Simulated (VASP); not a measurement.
# TeWSe in VASP: single point with HSE06

Aim: the single point of TeWSe with HSE06.

Program: VASP 6.6.1. These are calculated values, not measurements. Logs are shortened: lines on timing, memory, paths and dates and some standing lists are left out, and cuts for length are marked.

## (1) The cell of the first run

The cell holds a slab with vacuum, 3 atoms: a = 3.383 Å, b = 3.383 Å, c = 31.468 Å, α = 90.00°, β = 90.00°, γ = 120.00°.

## (2) Single point, HSE06 (strain -1.5%)

File POSCAR:

```
TeWSe
1.0
    3.3827090995      0.0000000000      0.0000000000
   -1.6913545497      2.9295120138      0.0000000000
    0.0000000000      0.0000000000     31.4682406024
W Se Te
1 1 1
Direct
    0.3333333333      0.6666666667      0.2886290074
    0.6666666667      0.3333333333      0.3402744370
    0.6666666667      0.3333333333      0.2291044863
```

File INCAR.step1:

```
ALGO     = Normal         # electronic algorithm
DIPOL    = 0.5 0.5 0.286
EDIFF    = 1E-5           # SCF threshold, eV
ENCUT    = 400            # plane-wave cutoff, eV
GGA      = PE             # functional
GGA_COMPAT= F            
IDIPOL   = 3            
ISIF     = 2              # what is computed and relaxed
ISMEAR   = 0              # smearing method
LASPH    = T              # aspherical terms in the spheres
LCHARG   = F              # write CHGCAR
LDIPOL   = T            
LREAL    = F              # projectors in reciprocal space
LWAVE    = T              # write WAVECAR
NBANDS   = 20             # bands
NELM     = 120            # most SCF steps
NELMDL   = -8           
PREC     = Accurate       # precision mode
SIGMA    = 0.01           # smearing width, eV
```

File INCAR.step2:

```
ALGO     = Normal         # electronic algorithm
DIPOL    = 0.5 0.5 0.286
EDIFF    = 1E-6           # SCF threshold, eV
ENCUT    = 400            # plane-wave cutoff, eV
GGA      = PE             # functional
GGA_COMPAT= F            
HFSCREEN = 0.2079         # screening, 1/A
IDIPOL   = 3            
ISIF     = 2              # what is computed and relaxed
ISMEAR   = 0              # smearing method
ISTART   = 1            
LASPH    = T              # aspherical terms in the spheres
LCHARG   = F              # write CHGCAR
LDIPOL   = T            
LHFCALC  = T              # exact exchange
LREAL    = F              # projectors in reciprocal space
LWAVE    = F              # write WAVECAR
NBANDS   = 20             # bands
NELM     = 120            # most SCF steps
PREC     = Accurate       # precision mode
PRECFOCK = Normal       
SIGMA    = 0.01           # smearing width, eV
```

File KPOINTS:

```
k-points
0
Gamma
  6 6 1
```

Potentials or basis: VASP PAW PBE potentials, release 64 (W_sv, Se, Te).

Launch:

```bash
> cat potpaw_PBE.64/W_sv/POTCAR potpaw_PBE.64/Se/POTCAR potpaw_PBE.64/Te/POTCAR > POTCAR
> cp INCAR.step1 INCAR
> mpirun -np 1 vasp_std > vasp.out
> cp INCAR.step2 INCAR
> mpirun -np 1 vasp_std > vasp.out
```

OUTCAR:

```text
EDIFF = 1E-6
   ENCUT = 400
   GGA = PE
   HFSCREEN = 0.2079
   ISIF = 2
   ISMEAR = 0
   ISTART = 1
   LASPH = T
   LHFCALC = T
   LREAL = F
   NELM = 120
   PREC = Accurate
   PRECFOCK = Normal

 ion  position               nearest neighbor table
   1  0.333  0.667  0.289-   2 2.54   2 2.54   2 2.54   3 2.71   3 2.71   3 2.71
   2  0.667  0.333  0.340-   1 2.54   1 2.54   1 2.54
   3  0.667  0.333  0.229-   1 2.71   1 2.71   1 2.71

  LATTYP: Found a hexagonal cell.
 ALAT       =     3.3827090995
 C/A-ratio  =     9.3026741812

  Lattice vectors:

 A1 = (   3.3827090995,   0.0000000000,   0.0000000000)
 A2 = (  -1.6913545497,   2.9295120138,   0.0000000000)
 A3 = (   0.0000000000,   0.0000000000,  31.4682406024)

Analysis of symmetry for initial positions (statically):
=====================================================================
 Subroutine PRICEL returns:
 Original cell was already a primitive cell.

 Routine SETGRP: Setting up the symmetry group for a
 hexagonal supercell.

 Subroutine GETGRP returns: Found  6 space group operations
 (whereof  6 operations were pure point group operations)
 out of a pool of 24 trial point group operations.

The static configuration has the point symmetry C_3v.

Analysis of symmetry for dynamics (positions and initial velocities):
=====================================================================
 Subroutine PRICEL returns:
 Original cell was already a primitive cell.

 Routine SETGRP: Setting up the symmetry group for a
 hexagonal supercell.

 Subroutine GETGRP returns: Found  6 space group operations
 (whereof  6 operations were pure point group operations)
 out of a pool of 24 trial point group operations.

The dynamic configuration has the point symmetry C_3v.

 Subroutine INISYM returns: Found  6 space group operations
 (whereof  6 operations are pure point group operations),
 and found     1 'primitive' translations

----------------------------------------------------------------------------------------

                                     Primitive cell

  volume of cell :     311.8404

  direct lattice vectors                    reciprocal lattice vectors
     3.382709099  0.000000000  0.000000000     0.295621045  0.170676890  0.000000000
    -1.691354550  2.929512014  0.000000000     0.000000000  0.341353780  0.000000000
     0.000000000  0.000000000 31.468240602     0.000000000  0.000000000  0.031778072

  length of vectors
     3.382709099  3.382709099 31.468240602     0.341353780  0.341353780  0.031778072

  position of ions in fractional coordinates (direct lattice)
     0.333333333  0.666666667  0.288629007
     0.666666667  0.333333333  0.340274437
     0.666666667  0.333333333  0.229104486

  ion indices of the primitive-cell ions
   primitive index   ion index
                 1           1
                 2           2
                 3           3

----------------------------------------------------------------------------------------

 KPOINTS: k-points

Automatic generation of k-mesh.
 Grid dimensions read from file:
 generate k-points for:    6    6    1

 Generating k-lattice:

  Cartesian coordinates                     Fractional coordinates (reciprocal lattice)
     0.049270174  0.028446148  0.000000000     0.166666667  0.000000000  0.000000000
     0.000000000  0.056892297  0.000000000     0.000000000  0.166666667  0.000000000
     0.000000000  0.000000000  0.031778072     0.000000000  0.000000000  1.000000000

  Length of vectors
     0.056892297  0.056892297  0.031778072

  Shift w.r.t. Gamma in fractional coordinates (k-lattice)
     0.000000000  0.000000000  0.000000000

 Subroutine IBZKPT returns following result:
 ===========================================

 Found      7 irreducible k-points:

 Following reciprocal coordinates:
            Coordinates               Weight
  0.000000  0.000000  0.000000      1.000000
  0.166667 -0.000000  0.000000      6.000000
  0.333333  0.000000  0.000000      6.000000
  0.500000  0.000000  0.000000      3.000000
  0.166667  0.166667  0.000000      6.000000
  0.333333  0.166667  0.000000     12.000000
  0.333333  0.333333  0.000000      2.000000
   k-points           NKPTS =      7   k-points in BZ     NKDIM =     36   number of bands    NBANDS=     20
   number of dos      NEDOS =    301   number of ions     NIONS =      3
   total plane-waves  NPLWV = 120960
   dimension x,y,z NGX =    24 NGY =   24 NGZ =  210
   dimension x,y,z NGXF=    48 NGYF=   48 NGZF=  420
   ions per type =               1   1   1
   NGX,Y,Z   is equivalent  to a cutoff of  11.79, 11.79, 11.09 a.u.
   NGXF,Y,Z  is equivalent  to a cutoff of  23.59, 23.59, 22.19 a.u.
 SYSTEM =  unknown system
   PREC   = accura    normal or accurate (medium, high low for compatibility)
   ISTART =      1    job   : 0-new  1-cont  2-samecut
   ICHARG =      0    charge: 1-file 2-atom 10-const
   ISPIN  =      1    spin polarized calculation?
   LNONCOLLINEAR =      F non collinear calculations
   LSORBIT =      F    spin-orbit coupling
   LASPH  =      T    aspherical Exc in radial PAW
   ENCUT  =  400.0 eV  29.40 Ry    5.42 a.u.   5.52  5.52 51.32*2*pi/ulx,y,z
   NELM   =    120;   NELMIN=  2; NELMDL=  0     # of ELM steps
   EDIFF  = 0.1E-05   stopping-criterion for ELM
   LREAL  =      F    real-space projection
   EDIFFG = 0.1E-04   stopping-criterion for IOM
   NSW    =      0    number of steps for IOM
   IBRION =     -1    ionic relax: 0-MD 1-quasi-New 2-CG
   NFREE  =      0    steps in history (QN), initial steepest desc. (CG)
   ISIF   =      2    stress and relaxation
   ISYM   =      3    0-nonsym 1-usesym 2-fastsym
   POTIM  = 0.5000    time-step for ionic-motion
   TEBEG  =    0.0;   TEEND  =   0.0 temperature during run
   PSTRESS=    0.0 pullay stress
   NELECT =      26.0000    total number of electrons
   NUPDOWN=      -1.0000    fix difference up-down
   EMIN   =  10.00;   EMAX   =-10.00  energy-range for DOS
   EFERMI =   0.00;   METHOD = LEGACY
   ISMEAR =     0;   SIGMA  =   0.01  broadening in eV -4-tet -1-fermi 0-gaus
   EFERMI_NEDOS =   21; number of points for ismear=-14 and -15
   IALGO  =     38    algorithm
   IMIX   =      1    mixing-type and parameters
     AMIX     =   0.40;   BMIX     =  1.00
     AMIX_MAG =   1.60;   BMIX_MAG =  1.00
  volume/ion in A,a.u.               =     103.95       701.47
  Fermi-wavevector in a.u.,A,eV,Ry     =   0.715191  1.351514  6.959348  0.511498
  Thomas-Fermi vector in A             =   1.803287
   LORBIT       =      0    0 simple, 1 ext, 2 COOP (PROOUT), +10 PAW based schemes
   GGA     = PE    functional components
   LHFCALC =     T    Hartree Fock is set to
   PRECFOCK=normal    Normal, Fast or Accurate (Low or Medium for compatibility)
   ENCUT4O =  -1.0   cutoff for four orbital integrals eV
   NKREDX  =     1    reduce k-point grid by
   NKREDY  =     1    reduce k-point grid by
   NKREDZ  =     1    reduce k-point grid by
   AEXX    =    0.2500 exact exchange contribution
   HFSCREEN=    0.2079 screening length (either q_TF or 0.3 A-1)
   HFSCREENC=   0.2079 screening length for correlation (either q_TF or 0.3 A-1)
   ENCUTFOCK=  -1.0 apply spherical cutoff to Coloumb kernel
   IVDW    =     0    specifies the selected vdW correction
   LEPSILON=     F    determine dielectric tensor
   LRPA    =     F    only Hartree local field effects (RPA)
 non-spin polarized calculation
 Gauss-broadening in eV      SIGMA  =   0.01
  energy-cutoff  :      400.00
  volume of cell :      311.84
 maximum number of plane-waves:      5767
 NGX is ok and might be reduce to    24
  NGX = 18; NGY = 18; NGZ =160

 number of electron      26.0000004 magnetization

 dipolmoment           0.000000      0.000000      0.037584 electrons x Angstroem

 Free energy of the ion-electron system (eV)
  ---------------------------------------------------
  ext. energy  EPLUGINS =         0.00000000
  ---------------------------------------------------
  free energy    TOTEN  =       -24.45714242 eV

  energy without entropy =      -24.45714242  energy(sigma->0) =      -24.45714242

 E-fermi :  -2.4325     XC(G=0):  -2.2569

 val. band max:       -2.6657659980   @ k =   0.3333   0.3333   0.0000
 cond. band min:      -0.7062480815   @ k =   0.1667   0.1667   0.0000
 fundamental gap:      1.9595179165
 Fermi energy:        -2.4325247765

 k-point     1 :       0.0000    0.0000    0.0000
  band No.  band energies     occupation
      1     -80.6121      2.00000
      2     -43.4091      2.00000
      3     -43.2612      2.00000
      4     -43.2612      2.00000
      5     -18.3018      2.00000
      6     -16.6204      2.00000
[... 12 lines left out ...]
     19       2.2869      0.00000
     20       2.6369      0.00000

 k-point     2 :       0.1667   -0.0000    0.0000
  band No.  band energies     occupation
      1     -80.6096      2.00000
      2     -43.3988      2.00000
      3     -43.3193      2.00000
      4     -43.2752      2.00000
      5     -17.9084      2.00000
      6     -16.2864      2.00000
[... 12 lines left out ...]
     19       2.8086      0.00000
     20       3.2322      0.00000

 k-point     3 :       0.3333    0.0000    0.0000
  band No.  band energies     occupation
      1     -80.6047      2.00000
      2     -43.4339      2.00000
      3     -43.3777      2.00000
      4     -43.3031      2.00000
      5     -17.0453      2.00000
      6     -15.3271      2.00000
[... 12 lines left out ...]
     19       3.8339      0.00000
     20       4.2351      0.00000

 k-point     4 :       0.5000    0.0000    0.0000
  band No.  band energies     occupation
      1     -80.6022      2.00000
      2     -43.4904      2.00000
      3     -43.3670      2.00000
      4     -43.3170      2.00000
      5     -16.5704      2.00000
      6     -14.5005      2.00000
[... 12 lines left out ...]
     19       4.5145      0.00000
     20       4.8314      0.00000

 k-point     5 :       0.1667    0.1667    0.0000
  band No.  band energies     occupation
      1     -80.6059      2.00000
      2     -43.3948      2.00000
      3     -43.3830      2.00000
      4     -43.3068      2.00000
      5     -17.2738      2.00000
      6     -15.6276      2.00000
[... 12 lines left out ...]
     19       3.7767      0.00000
     20       4.1616      0.00000

 k-point     6 :       0.3333    0.1667    0.0000
  band No.  band energies     occupation
      1     -80.6022      2.00000
      2     -43.4613      2.00000
      3     -43.3672      2.00000
      4     -43.3462      2.00000
      5     -16.5829      2.00000
      6     -14.5638      2.00000
[... 12 lines left out ...]
     19       4.7148      0.00000
     20       5.5066      0.00000

 k-point     7 :       0.3333    0.3333    0.0000
  band No.  band energies     occupation
      1     -80.6010      2.00000
      2     -43.4250      2.00000
      3     -43.4175      2.00000
      4     -43.3620      2.00000
      5     -16.3479      2.00000
      6     -14.0734      2.00000
[... 12 lines left out ...]
     19       3.9166      0.00000
     20       6.1978      0.00000

------------------------ aborting loop because EDIFF is reached ----------------------------------------

 vacuum level on the upper side and lower side of the slab       (xc-potential included)         0.336        -0.356

  FORCE on cell =-STRESS in cart. coord.  units (eV):
  Direction    XX          YY          ZZ          XY          YZ          ZX
  --------------------------------------------------------------------------------------
  -------------------------------------------------------------------------------------
  Total        0.0474226      0.0474226     -0.8842325      0.0000000      0.0000000      0.0000000
  in kB        0.2436484      0.2436484     -4.5430199      0.0000000      0.0000000      0.0000000
  external PRESSURE =      -1.3519077 kB  Pullay stress =       0.0000000 kB

 VOLUME and BASIS-vectors are now :
 -----------------------------------------------------------------------------
  energy-cutoff  :      400.00
  volume of cell :      311.84
      direct lattice vectors                 reciprocal lattice vectors
     3.382709099  0.000000000  0.000000000     0.295621045  0.170676890  0.000000000
    -1.691354550  2.929512014  0.000000000     0.000000000  0.341353780  0.000000000
     0.000000000  0.000000000 31.468240602     0.000000000  0.000000000  0.031778072

 POSITION                                       TOTAL-FORCE (eV/Angst)
 -----------------------------------------------------------------------------------
     -0.00000      1.95301      9.08265         0.000000      0.000000     -0.059237
      1.69135      0.97650     10.70784        -0.000000      0.000000     -0.217497
      1.69135      0.97650      7.20952        -0.000000     -0.000000      0.276734
 -----------------------------------------------------------------------------------
    total drift:                               -0.000004      0.000002      0.001313

  FREE ENERGIE OF THE ION-ELECTRON SYSTEM (eV)
  ---------------------------------------------------
  free  energy   TOTEN  =       -24.4571424236 eV

  energy  without entropy=      -24.4571424236  energy(sigma->0) =      -24.45714242

 vacuum level on the upper side and lower side of the slab         2.933         2.214
```

Run time: 19 min. Hardware: 1 thread of Intel Xeon Platinum 8375C at 2.90GHz (Ice Lake), shared host; peak memory 0.49 GiB.

What came out:

| Quantity | Value |
| --- | --- |
| Free energy | -24.4571 eV |
| Largest force | 0.277 eV/Å |
| Band gap on the k mesh | 1.96 eV (least direct gap 1.97 eV) |

Forces in eV/Å, atoms in the order of the input:
```
W    0.000  0.000 -0.059
Se   0.000  0.000 -0.217
Te   0.000  0.000  0.277
```

Caveat: the cell differs from its parent crystal (strain -1.5%); the PAW data sets were made with another functional, which shifts forces and pressure a little; spin-orbit coupling is left out, which moves the levels of the heavy elements.
